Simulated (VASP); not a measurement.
# Ge (Fd-3m) in VASP: single point with r2SCAN

Aim: the single point of Ge with r2SCAN.

Everything below comes from runs of VASP 6.6.1. Logs are shortened: lines on timing, memory, paths and dates and some standing lists are left out, and cuts for length are marked.

## 1. The cell of the first run

Symmetry: Fd-3m, No. 227, cubic system. Conventional cell: a = 5.589 Å, b = 5.589 Å, c = 5.589 Å, α = 90.00°, β = 90.00°, γ = 90.00°. Within 3.2 Å of Ge (site symmetry -43m) lie 4 Ge at 2.42 Å.

## 2. Single point, r2SCAN

POSCAR reads:

```
Ge
1.0
    0.0000000000      2.7943156200      2.7943156200
    2.7943156200      0.0000000000      2.7943156200
    2.7943156200      2.7943156200      0.0000000000
Ge
2
Direct
    0.0000000000      0.0000000000      0.0000000000
    0.2500000000      0.2500000000      0.2500000000
```

INCAR.step1 reads:

```
SYSTEM = Ge
PREC = Accurate ; ENCUT = 550
ISMEAR = 0 ; SIGMA = 0.1391
LREAL = .False. ; LASPH = .True.
NELM = 120 ; NBANDS = 21
GGA = PE ; ALGO = Normal
EDIFF = 1E-5 ; LWAVE = .True.
LCHARG = .False. ; GGA_COMPAT = .False.
```

INCAR.step2 reads:

```
SYSTEM = Ge
PREC = Accurate ; ENCUT = 550
EDIFF = 1E-6 ; ISMEAR = 0
SIGMA = 0.1391 ; LREAL = .False.
LASPH = .True. ; NELM = 120
ALGO = Normal ; ISIF = 2
LWAVE = .False. ; LCHARG = .False.
METAGGA = R2SCAN ; LMIXTAU = .True.
NBANDS = 21 ; ISTART = 1
GGA_COMPAT = .False.
```

KPOINTS reads:

```
Automatic mesh
0
Gamma
  8 8 8
  0 0 0
```

Potentials or basis: VASP PAW PBE potentials, release 64 (Ge_d).

On the command line:

```console
$ cat potpaw_PBE.64/Ge_d/POTCAR > POTCAR
$ cp INCAR.step1 INCAR
$ mpirun -np 1 vasp_std > vasp.out
$ cp INCAR.step2 INCAR
$ mpirun -np 1 vasp_std > vasp.out
```

OUTCAR:

```text
SYSTEM = Ge
   PREC = Accurate
   ENCUT = 550
   EDIFF = 1E-6
   ISMEAR = 0
   LREAL = .False.
   LASPH = .True.
   NELM = 120
   ISIF = 2
   METAGGA = R2SCAN
   ISTART = 1

 ion  position               nearest neighbor table
   1  0.000  0.000  0.000-   2 2.42   2 2.42   2 2.42   2 2.42
   2  0.250  0.250  0.250-   1 2.42   1 2.42   1 2.42   1 2.42

  LATTYP: Found a face centered cubic cell.
 ALAT       =     5.5886312400

  Lattice vectors:

 A1 = (   0.0000000000,   2.7943156200,   2.7943156200)
 A2 = (   2.7943156200,   0.0000000000,   2.7943156200)
 A3 = (   2.7943156200,   2.7943156200,   0.0000000000)

Analysis of symmetry for initial positions (statically):
=====================================================================
 Subroutine PRICEL returns:
 Original cell was already a primitive cell.

 Routine SETGRP: Setting up the symmetry group for a
 face centered cubic supercell.

 Subroutine GETGRP returns: Found 48 space group operations
 (whereof 24 operations were pure point group operations)
 out of a pool of 48 trial point group operations.

The static configuration has the point symmetry T_d .
 The point group associated with its full space group is O_h .

Analysis of symmetry for dynamics (positions and initial velocities):
=====================================================================
 Subroutine PRICEL returns:
 Original cell was already a primitive cell.

 Routine SETGRP: Setting up the symmetry group for a
 face centered cubic supercell.

 Subroutine GETGRP returns: Found 48 space group operations
 (whereof 24 operations were pure point group operations)
 out of a pool of 48 trial point group operations.

The dynamic configuration has the point symmetry T_d .
 The point group associated with its full space group is O_h .

 Subroutine INISYM returns: Found 48 space group operations
 (whereof 24 operations are pure point group operations),
 and found     1 'primitive' translations

----------------------------------------------------------------------------------------

                                     Primitive cell

  volume of cell :      43.6371

  direct lattice vectors                    reciprocal lattice vectors
     0.000000000  2.794315620  2.794315620    -0.178934690  0.178934690  0.178934690
     2.794315620  0.000000000  2.794315620     0.178934690 -0.178934690  0.178934690
     2.794315620  2.794315620  0.000000000     0.178934690  0.178934690 -0.178934690

  length of vectors
     3.951759047  3.951759047  3.951759047     0.309923975  0.309923975  0.309923975

  position of ions in fractional coordinates (direct lattice)
     0.000000000  0.000000000  0.000000000
     0.250000000  0.250000000  0.250000000

  ion indices of the primitive-cell ions
   primitive index   ion index
                 1           1
                 2           2

----------------------------------------------------------------------------------------

 KPOINTS: Automatic mesh

Automatic generation of k-mesh.
 Grid dimensions read from file:
 generate k-points for:    8    8    8

 Generating k-lattice:

  Cartesian coordinates                     Fractional coordinates (reciprocal lattice)
    -0.022366836  0.022366836  0.022366836     0.125000000  0.000000000  0.000000000
     0.022366836 -0.022366836  0.022366836     0.000000000  0.125000000  0.000000000
     0.022366836  0.022366836 -0.022366836     0.000000000  0.000000000  0.125000000

  Length of vectors
     0.038740497  0.038740497  0.038740497

  Shift w.r.t. Gamma in fractional coordinates (k-lattice)
     0.000000000  0.000000000  0.000000000

 Subroutine IBZKPT returns following result:
 ===========================================

 Found     29 irreducible k-points:

 Following reciprocal coordinates:
            Coordinates               Weight
  0.000000  0.000000  0.000000      1.000000
  0.125000  0.000000  0.000000      8.000000
  0.250000  0.000000  0.000000      8.000000
  0.375000  0.000000  0.000000      8.000000
  0.500000  0.000000  0.000000      4.000000
  0.125000  0.125000  0.000000      6.000000
[... 16 lines left out ...]
  0.500000  0.250000  0.125000     48.000000
 -0.375000  0.250000  0.125000     24.000000
 [... further k-points ...]
   k-points           NKPTS =     29   k-points in BZ     NKDIM =     29   number of bands    NBANDS=     21
   number of dos      NEDOS =    301   number of ions     NIONS =      2
   total plane-waves  NPLWV =  27000
   dimension x,y,z NGX =    30 NGY =   30 NGZ =   30
   dimension x,y,z NGXF=    60 NGYF=   60 NGZF=   60
   ions per type =               2
   NGX,Y,Z   is equivalent  to a cutoff of  12.62, 12.62, 12.62 a.u.
   NGXF,Y,Z  is equivalent  to a cutoff of  25.24, 25.24, 25.24 a.u.
 SYSTEM =  Ge
   PREC   = accura    normal or accurate (medium, high low for compatibility)
   ISTART =      1    job   : 0-new  1-cont  2-samecut
   ICHARG =      0    charge: 1-file 2-atom 10-const
   ISPIN  =      1    spin polarized calculation?
   LNONCOLLINEAR =      F non collinear calculations
   LSORBIT =      F    spin-orbit coupling
   LASPH  =      T    aspherical Exc in radial PAW
   ENCUT  =  550.0 eV  40.42 Ry    6.36 a.u.   7.56  7.56  7.56*2*pi/ulx,y,z
   NELM   =    120;   NELMIN=  2; NELMDL=  0     # of ELM steps
   EDIFF  = 0.1E-05   stopping-criterion for ELM
   LREAL  =      F    real-space projection
   EDIFFG = 0.1E-04   stopping-criterion for IOM
   NSW    =      0    number of steps for IOM
   IBRION =     -1    ionic relax: 0-MD 1-quasi-New 2-CG
   NFREE  =      0    steps in history (QN), initial steepest desc. (CG)
   ISIF   =      2    stress and relaxation
   ISYM   =      2    0-nonsym 1-usesym 2-fastsym
   POTIM  = 0.5000    time-step for ionic-motion
   TEBEG  =    0.0;   TEEND  =   0.0 temperature during run
   PSTRESS=    0.0 pullay stress
   NELECT =      28.0000    total number of electrons
   NUPDOWN=      -1.0000    fix difference up-down
   EMIN   =  10.00;   EMAX   =-10.00  energy-range for DOS
   EFERMI =   0.00;   METHOD = LEGACY
   ISMEAR =     0;   SIGMA  =   0.14  broadening in eV -4-tet -1-fermi 0-gaus
   EFERMI_NEDOS =   21; number of points for ismear=-14 and -15
   IALGO  =     38    algorithm
   IMIX   =      4    mixing-type and parameters
     AMIX     =   0.40;   BMIX     =  1.00
     AMIX_MAG =   1.60;   BMIX_MAG =  1.00
  volume/ion in A,a.u.               =      21.82       147.24
  Fermi-wavevector in a.u.,A,eV,Ry     =   1.412024  2.668338 27.127453  1.993812
  Thomas-Fermi vector in A             =   2.533815
   LORBIT       =      0    0 simple, 1 ext, 2 COOP (PROOUT), +10 PAW based schemes
   METAGGA = R2SCAN    functional components
   LHFCALC =     F    Hartree Fock is set to
   AEXX    =    0.0000 exact exchange contribution
   IVDW    =     0    specifies the selected vdW correction
   LEPSILON=     F    determine dielectric tensor
   LRPA    =     F    only Hartree local field effects (RPA)
 non-spin polarized calculation
 Gauss-broadening in eV      SIGMA  =   0.14
  energy-cutoff  :      550.00
  volume of cell :       43.64
 maximum number of plane-waves:      1303
   NGX = 15   NGY = 15   NGZ = 15

 number of electron      28.0000025 magnetization

 Free energy of the ion-electron system (eV)
  ---------------------------------------------------
  ext. energy  EPLUGINS =         0.00000000
  ---------------------------------------------------
  free energy    TOTEN  =       -27.71313243 eV

  energy without entropy =      -27.71311606  energy(sigma->0) =      -27.71312424

 E-fermi :   5.4535     XC(G=0): -11.0127

 val. band max:        5.1737676291   @ k =   0.0000   0.0000   0.0000
 cond. band min:       5.7425726281   @ k =   0.5000   0.0000   0.0000
 fundamental gap:      0.5688049989
 Fermi energy:         5.4535210628

 k-point     1 :       0.0000    0.0000    0.0000
  band No.  band energies     occupation
      1     -20.3778      2.00000
      2     -20.3778      2.00000
      3     -20.3778      2.00000
      4     -20.3353      2.00000
      5     -20.3353      2.00000
      6     -20.0965      2.00000
[... 13 lines left out ...]
     20      15.2033      0.00000
     21      15.2033      0.00000

 k-point     2 :       0.1250    0.0000    0.0000
  band No.  band energies     occupation
      1     -20.3871      2.00000
      2     -20.3871      2.00000
      3     -20.3750      2.00000
      4     -20.3220      2.00000
      5     -20.3220      2.00000
      6     -20.1071      2.00000
[... 13 lines left out ...]
     20      14.2847      0.00000
     21      14.2847      0.00000

 k-point     3 :       0.2500    0.0000    0.0000
  band No.  band energies     occupation
      1     -20.3986      2.00000
      2     -20.3986      2.00000
      3     -20.3682      2.00000
      4     -20.3020      2.00000
      5     -20.3020      2.00000
      6     -20.1208      2.00000
[... 13 lines left out ...]
     20      14.0393      0.00000
     21      14.0393      0.00000

 k-point     4 :       0.3750    0.0000    0.0000
  band No.  band energies     occupation
      1     -20.4041      2.00000
      2     -20.4041      2.00000
      3     -20.3612      2.00000
      4     -20.2901      2.00000
      5     -20.2901      2.00000
      6     -20.1275      2.00000
[... 13 lines left out ...]
     20      15.3375      0.00000
     21      15.3375      0.00000

 k-point     5 :       0.5000    0.0000    0.0000
  band No.  band energies     occupation
      1     -20.4054      2.00000
      2     -20.4054      2.00000
      3     -20.3583      2.00000
      4     -20.2870      2.00000
      5     -20.2870      2.00000
      6     -20.1285      2.00000
[... 13 lines left out ...]
     20      17.2573      0.00000
     21      17.2573      0.00000
[... 382 lines left out ...]
     20      17.9221      0.00000
     21      18.9037      0.00000

 k-point    22 :       0.3750    0.2500    0.1250
  band No.  band energies     occupation
      1     -20.4108      2.00000
      2     -20.4074      2.00000
      3     -20.3591      2.00000
      4     -20.2930      2.00000
      5     -20.2599      2.00000
      6     -20.1823      2.00000
[... 13 lines left out ...]
     20      16.1808      0.00000
     21      16.3801      0.00000

 k-point    23 :       0.5000    0.2500    0.1250
  band No.  band energies     occupation
      1     -20.4240      2.00000
      2     -20.4149      2.00000
      3     -20.3344      2.00000
      4     -20.2758      2.00000
      5     -20.2452      2.00000
      6     -20.1917      2.00000
[... 13 lines left out ...]
     20      15.6264      0.00000
     21      17.5943      0.00000

 k-point    24 :      -0.3750    0.2500    0.1250
  band No.  band energies     occupation
      1     -20.4300      2.00000
      2     -20.4165      2.00000
      3     -20.3232      2.00000
      4     -20.2633      2.00000
      5     -20.2469      2.00000
      6     -20.1858      2.00000
[... 13 lines left out ...]
     20      16.9271      0.00000
     21      17.5556      0.00000

 [... further k-points ...]

------------------------ aborting loop because EDIFF is reached ----------------------------------------

  FORCE on cell =-STRESS in cart. coord.  units (eV):
  Direction    XX          YY          ZZ          XY          YZ          ZX
  --------------------------------------------------------------------------------------
  -------------------------------------------------------------------------------------
  Total        1.0211894      1.0211894      1.0211894     -0.0000000     -0.0000000     -0.0000000
  in kB       37.4938904     37.4938904     37.4938904     -0.0000000     -0.0000000     -0.0000000
  external PRESSURE =      37.4938904 kB  Pullay stress =       0.0000000 kB

 VOLUME and BASIS-vectors are now :
 -----------------------------------------------------------------------------
  energy-cutoff  :      550.00
  volume of cell :       43.64
      direct lattice vectors                 reciprocal lattice vectors
     0.000000000  2.794315620  2.794315620    -0.178934690  0.178934690  0.178934690
     2.794315620  0.000000000  2.794315620     0.178934690 -0.178934690  0.178934690
     2.794315620  2.794315620  0.000000000     0.178934690  0.178934690 -0.178934690

 POSITION                                       TOTAL-FORCE (eV/Angst)
 -----------------------------------------------------------------------------------
      0.00000      0.00000      0.00000        -0.000000     -0.000000      0.000000
      1.39716      1.39716      1.39716         0.000000      0.000000     -0.000000
 -----------------------------------------------------------------------------------
    total drift:                                0.000000     -0.000000      0.000000

  FREE ENERGIE OF THE ION-ELECTRON SYSTEM (eV)
  ---------------------------------------------------
  free  energy   TOTEN  =       -27.7131324296 eV

  energy  without entropy=      -27.7131160558  energy(sigma->0) =      -27.71312424
```

It took 75 s on 1 thread of Intel Xeon (Emerald Rapids), shared host; peak memory 0.17 GiB.

Results:

| Quantity | Value |
| --- | --- |
| Free energy | -27.7131 eV |
| Pressure | 3.7 GPa |
| Band gap on the k mesh | 0.57 eV (least direct gap 0.77 eV) |

Caveat: the cell stands under pressure; the PAW data sets were made with another functional, which shifts forces and pressure a little.
